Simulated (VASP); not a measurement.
# MoSeS (v_r1.pb) in VASP: single point with PBEsol+D4

Aim: the single point of MoSeS (v_r1.pb) with PBEsol+D4.

Everything below comes from runs of VASP 6.6.1. Logs are shortened: lines on timing, memory, paths and dates and some standing lists are left out, and cuts for length are marked.

**1. The cell of the first run**

The cell holds a slab with vacuum, 3 atoms: a = 3.185 Å, b = 3.185 Å, c = 25.191 Å, α = 90.00°, β = 90.00°, γ = 120.00°.

**2. Single point, PBEsol+D4**

INCAR reads:

```
SYSTEM = MoSeS
  ALGO = Normal
  DIPOL = 0.5 0.5 0.645
  EDIFF = 1E-6
  ENCUT = 400
  GGA = PS
  GGA_COMPAT = .FALSE.
  IDIPOL = 3
  ISIF = 2
  ISMEAR = 0
  IVDW = 13
  LASPH = .TRUE.
  LCHARG = .FALSE.
  LDIPOL = .TRUE.
  LREAL = .FALSE.
  LWAVE = .FALSE.
  NBANDS = 20
  NELM = 120
  NELMDL = -8
  PREC = Accurate
  SIGMA = 0.04
```

KPOINTS reads:

```
k-points
0
G
  12 12 1
  0 0 0
```

POSCAR reads:

```
MoSeS
1.0
    3.1854210977      0.0000000000      0.0000000000
   -1.5927105489      2.7586555924      0.0000000000
    0.0000000000      0.0000000000     25.1912758847
S Mo Se
1 1 1
Direct
    0.3333333333      0.6666666667      0.5806438009
    1.0000000000      0.0000000000      0.6429001584
    0.3333333333      0.6666666667      0.7104304134
```

Potentials or basis: VASP PAW PBE potentials, release 64 (S, Mo_sv, Se).

Started as:

```console
> cat potpaw_PBE.64/S/POTCAR potpaw_PBE.64/Mo_sv/POTCAR potpaw_PBE.64/Se/POTCAR > POTCAR
> mpirun -np 1 vasp_std > vasp.out
```

OUTCAR:

```text
SYSTEM = MoSeS
   EDIFF = 1E-6
   ENCUT = 400
   GGA = PS
   ISIF = 2
   ISMEAR = 0
   IVDW = 13
   LASPH = .TRUE.
   LREAL = .FALSE.
   NELM = 120
   NELMDL = -8
   PREC = Accurate

 ion  position               nearest neighbor table
   1  0.333  0.667  0.581-   2 2.42   2 2.42   2 2.42
   2  0.000  0.000  0.643-   1 2.42   1 2.42   1 2.42   3 2.51   3 2.51   3 2.51
   3  0.333  0.667  0.710-   2 2.51   2 2.51   2 2.51

  LATTYP: Found a hexagonal cell.
 ALAT       =     3.1854210977
 C/A-ratio  =     7.9083032077

  Lattice vectors:

 A1 = (   3.1854210977,   0.0000000000,   0.0000000000)
 A2 = (  -1.5927105489,   2.7586555924,   0.0000000000)
 A3 = (   0.0000000000,   0.0000000000,  25.1912758847)

Analysis of symmetry for initial positions (statically):
=====================================================================
 Subroutine PRICEL returns:
 Original cell was already a primitive cell.

 Routine SETGRP: Setting up the symmetry group for a
 hexagonal supercell.

 Subroutine GETGRP returns: Found  6 space group operations
 (whereof  6 operations were pure point group operations)
 out of a pool of 24 trial point group operations.

The static configuration has the point symmetry C_3v.

Analysis of symmetry for dynamics (positions and initial velocities):
=====================================================================
 Subroutine PRICEL returns:
 Original cell was already a primitive cell.

 Routine SETGRP: Setting up the symmetry group for a
 hexagonal supercell.

 Subroutine GETGRP returns: Found  6 space group operations
 (whereof  6 operations were pure point group operations)
 out of a pool of 24 trial point group operations.

The dynamic configuration has the point symmetry C_3v.

 Subroutine INISYM returns: Found  6 space group operations
 (whereof  6 operations are pure point group operations),
 and found     1 'primitive' translations

----------------------------------------------------------------------------------------

                                     Primitive cell

  volume of cell :     221.3678

  direct lattice vectors                    reciprocal lattice vectors
     3.185421098  0.000000000  0.000000000     0.313930237  0.181247707  0.000000000
    -1.592710549  2.758655592  0.000000000     0.000000000  0.362495414  0.000000000
     0.000000000  0.000000000 25.191275885     0.000000000  0.000000000  0.039696282

  length of vectors
     3.185421098  3.185421098 25.191275885     0.362495414  0.362495414  0.039696282

  position of ions in fractional coordinates (direct lattice)
     0.333333333  0.666666667  0.580643801
     0.000000000  0.000000000  0.642900158
     0.333333333  0.666666667  0.710430413

  ion indices of the primitive-cell ions
   primitive index   ion index
                 1           1
                 2           2
                 3           3

----------------------------------------------------------------------------------------

 KPOINTS: k-points

Automatic generation of k-mesh.
 Grid dimensions read from file:
 generate k-points for:   12   12    1

 Generating k-lattice:

  Cartesian coordinates                     Fractional coordinates (reciprocal lattice)
     0.026160853  0.015103976  0.000000000     0.083333333 -0.000000000  0.000000000
     0.000000000  0.030207951  0.000000000     0.000000000  0.083333333  0.000000000
     0.000000000  0.000000000  0.039696282     0.000000000  0.000000000  1.000000000

  Length of vectors
     0.030207951  0.030207951  0.039696282

  Shift w.r.t. Gamma in fractional coordinates (k-lattice)
     0.000000000  0.000000000  0.000000000

 Subroutine IBZKPT returns following result:
 ===========================================

 Found     19 irreducible k-points:

 Following reciprocal coordinates:
            Coordinates               Weight
  0.000000  0.000000  0.000000      1.000000
  0.083333  0.000000  0.000000      6.000000
  0.166667  0.000000  0.000000      6.000000
  0.250000 -0.000000  0.000000      6.000000
  0.333333 -0.000000  0.000000      6.000000
  0.416667 -0.000000  0.000000      6.000000
[... 11 lines left out ...]
  0.333333  0.250000  0.000000     12.000000
  0.333333  0.333333  0.000000      2.000000
   k-points           NKPTS =     19   k-points in BZ     NKDIM =     19   number of bands    NBANDS=     20
   number of dos      NEDOS =    301   number of ions     NIONS =      3
   total plane-waves  NPLWV =  96768
   dimension x,y,z NGX =    24 NGY =   24 NGZ =  168
   dimension x,y,z NGXF=    48 NGYF=   48 NGZF=  336
   ions per type =               1   1   1
   NGX,Y,Z   is equivalent  to a cutoff of  12.53, 12.53, 11.09 a.u.
   NGXF,Y,Z  is equivalent  to a cutoff of  25.05, 25.05, 22.17 a.u.
 SYSTEM =  MoSeS
   PREC   = accura    normal or accurate (medium, high low for compatibility)
   ISTART =      0    job   : 0-new  1-cont  2-samecut
   ICHARG =      2    charge: 1-file 2-atom 10-const
   ISPIN  =      1    spin polarized calculation?
   LNONCOLLINEAR =      F non collinear calculations
   LSORBIT =      F    spin-orbit coupling
   LASPH  =      T    aspherical Exc in radial PAW
   ENCUT  =  400.0 eV  29.40 Ry    5.42 a.u.   5.19  5.19 41.08*2*pi/ulx,y,z
   NELM   =    120;   NELMIN=  2; NELMDL= -8     # of ELM steps
   EDIFF  = 0.1E-05   stopping-criterion for ELM
   LREAL  =      F    real-space projection
   EDIFFG = 0.1E-04   stopping-criterion for IOM
   NSW    =      0    number of steps for IOM
   IBRION =     -1    ionic relax: 0-MD 1-quasi-New 2-CG
   NFREE  =      0    steps in history (QN), initial steepest desc. (CG)
   ISIF   =      2    stress and relaxation
   ISYM   =      2    0-nonsym 1-usesym 2-fastsym
   POTIM  = 0.5000    time-step for ionic-motion
   TEBEG  =    0.0;   TEEND  =   0.0 temperature during run
   PSTRESS=    0.0 pullay stress
   NELECT =      26.0000    total number of electrons
   NUPDOWN=      -1.0000    fix difference up-down
   EMIN   =  10.00;   EMAX   =-10.00  energy-range for DOS
   EFERMI =   0.00;   METHOD = LEGACY
   ISMEAR =     0;   SIGMA  =   0.04  broadening in eV -4-tet -1-fermi 0-gaus
   EFERMI_NEDOS =   21; number of points for ismear=-14 and -15
   IALGO  =     38    algorithm
   IMIX   =      4    mixing-type and parameters
     AMIX     =   0.40;   BMIX     =  1.00
     AMIX_MAG =   1.60;   BMIX_MAG =  1.00
  volume/ion in A,a.u.               =      73.79       497.95
  Fermi-wavevector in a.u.,A,eV,Ry     =   0.801729  1.515049  8.745416  0.642770
  Thomas-Fermi vector in A             =   1.909272
   LORBIT       =      0    0 simple, 1 ext, 2 COOP (PROOUT), +10 PAW based schemes
   GGA     = PS    functional components
   LHFCALC =     F    Hartree Fock is set to
   AEXX    =    0.0000 exact exchange contribution
   IVDW    =    13    specifies the selected vdW correction
   LEPSILON=     F    determine dielectric tensor
   LRPA    =     F    only Hartree local field effects (RPA)
 non-spin polarized calculation
 Gauss-broadening in eV      SIGMA  =   0.04
  energy-cutoff  :      400.00
  volume of cell :      221.37
 maximum number of plane-waves:      4051
 NGX is ok and might be reduce to    24
   NGX = 11   NGY = 11   NGZ = 83

 dipolmoment           0.000000      0.000000      0.000017 electrons x Angstroem

 number of electron      25.9999999 magnetization

 dipolmoment           0.000000      0.000000     -0.032997 electrons x Angstroem

 Free energy of the ion-electron system (eV)
  ---------------------------------------------------
  ext. energy  EPLUGINS =         0.00000000
  ---------------------------------------------------
  free energy    TOTEN  =       -22.46547838 eV

  energy without entropy =      -22.46547838  energy(sigma->0) =      -22.46547838

 E-fermi :  -2.2015     XC(G=0):  -3.1758

 val. band max:       -2.5336041330   @ k =   0.3333   0.3333   0.0000
 cond. band min:      -0.8594206588   @ k =   0.1667   0.1667   0.0000
 fundamental gap:      1.6741834742
 Fermi energy:        -2.2014781850

 k-point     1 :       0.0000    0.0000    0.0000
  band No.  band energies     occupation
      1     -63.2176      2.00000
      2     -37.4426      2.00000
      3     -37.1757      2.00000
      4     -37.1757      2.00000
      5     -16.9553      2.00000
      6     -15.6029      2.00000
[... 12 lines left out ...]
     19       3.0499      0.00000
     20       3.0917      0.00000

 k-point     2 :       0.0833    0.0000    0.0000
  band No.  band energies     occupation
      1     -63.2151      2.00000
      2     -37.4374      2.00000
      3     -37.2010      2.00000
      4     -37.1814      2.00000
      5     -16.8496      2.00000
      6     -15.5477      2.00000
[... 12 lines left out ...]
     19       3.2108      0.00000
     20       3.2471      0.00000

 k-point     3 :       0.1667    0.0000    0.0000
  band No.  band energies     occupation
      1     -63.2083      2.00000
      2     -37.4235      2.00000
      3     -37.2701      2.00000
      4     -37.1972      2.00000
      5     -16.5467      2.00000
      6     -15.3899      2.00000
[... 12 lines left out ...]
     19       3.6149      0.00000
     20       3.6653      0.00000

 k-point     4 :       0.2500   -0.0000    0.0000
  band No.  band energies     occupation
      1     -63.1989      2.00000
      2     -37.4042      2.00000
      3     -37.3633      2.00000
      4     -37.2187      2.00000
      5     -16.0918      2.00000
      6     -15.1549      2.00000
[... 314 lines left out ...]
 k-point    18 :       0.3333    0.2500    0.0000
  band No.  band energies     occupation
      1     -63.1767      2.00000
      2     -37.4818      2.00000
      3     -37.3690      2.00000
      4     -37.3586      2.00000
      5     -14.7579      2.00000
      6     -14.4139      2.00000
[... 12 lines left out ...]
     19       5.3848      0.00000
     20       6.4842      0.00000

 k-point    19 :       0.3333    0.3333    0.0000
  band No.  band energies     occupation
      1     -63.1754      2.00000
      2     -37.4533      2.00000
      3     -37.4128      2.00000
      4     -37.3560      2.00000
      5     -14.6754      2.00000
      6     -14.3544      2.00000
[... 12 lines left out ...]
     19       4.5720      0.00000
     20       6.8521      0.00000

------------------------ aborting loop because EDIFF is reached ----------------------------------------

 vacuum level on the upper side and lower side of the slab       (xc-potential included)        -0.342         0.321

  DFT-D4 for vdW energy calculation

  Edisp (eV):   -0.53938

  FORCE on cell =-STRESS in cart. coord.  units (eV):
  Direction    XX          YY          ZZ          XY          YZ          ZX
  --------------------------------------------------------------------------------------
  -------------------------------------------------------------------------------------
  Total      -0.43353    -0.43353    -1.16628     0.00000     0.00000     0.00000
  in kB      -3.13770    -3.13770    -8.44113     0.00000     0.00000     0.00000
  external pressure =       -4.91 kB  Pullay stress =        0.00 kB

 VOLUME and BASIS-vectors are now :
 -----------------------------------------------------------------------------
  energy-cutoff  :      400.00
  volume of cell :      221.37
      direct lattice vectors                 reciprocal lattice vectors
     3.185421098  0.000000000  0.000000000     0.313930237  0.181247707  0.000000000
    -1.592710549  2.758655592  0.000000000     0.000000000  0.362495414  0.000000000
     0.000000000  0.000000000 25.191275885     0.000000000  0.000000000  0.039696282

 POSITION                                       TOTAL-FORCE (eV/Angst)
 -----------------------------------------------------------------------------------
     -0.00000      1.83910     14.62716         0.000000     -0.000000      0.657683
      0.00000      0.00000     16.19548        -0.000000      0.000000     -0.640811
     -0.00000      1.83910     17.89665         0.000000      0.000000     -0.016872
 -----------------------------------------------------------------------------------
    total drift:                                0.000000     -0.000000      0.000155

  FREE ENERGIE OF THE ION-ELECTRON SYSTEM (eV)
  ---------------------------------------------------
  free  energy   TOTEN  =       -23.0048547988 eV

  energy  without entropy=      -23.0048547988  energy(sigma->0) =      -23.00485480

 vacuum level on the upper side and lower side of the slab         2.717         3.398
```

Wall time 90 s (1 thread of Intel Xeon Platinum 8375C at 2.90GHz (Ice Lake), shared host); peak memory 0.3 GiB.

What came out:

- Free energy: -23.0049 eV
- Largest force: 0.658 eV/Å
- Band gap on the k mesh: 1.67 eV, indirect (least direct gap 1.79 eV)
- Dispersion energy per atom: -0.180 eV

Forces in eV/Å, atoms in the order of the input:
```
S    0.000  0.000  0.658
Mo   0.000  0.000 -0.641
Se   0.000  0.000 -0.017
```

Caveat: the PAW data sets were made with another functional, which shifts forces and pressure a little.
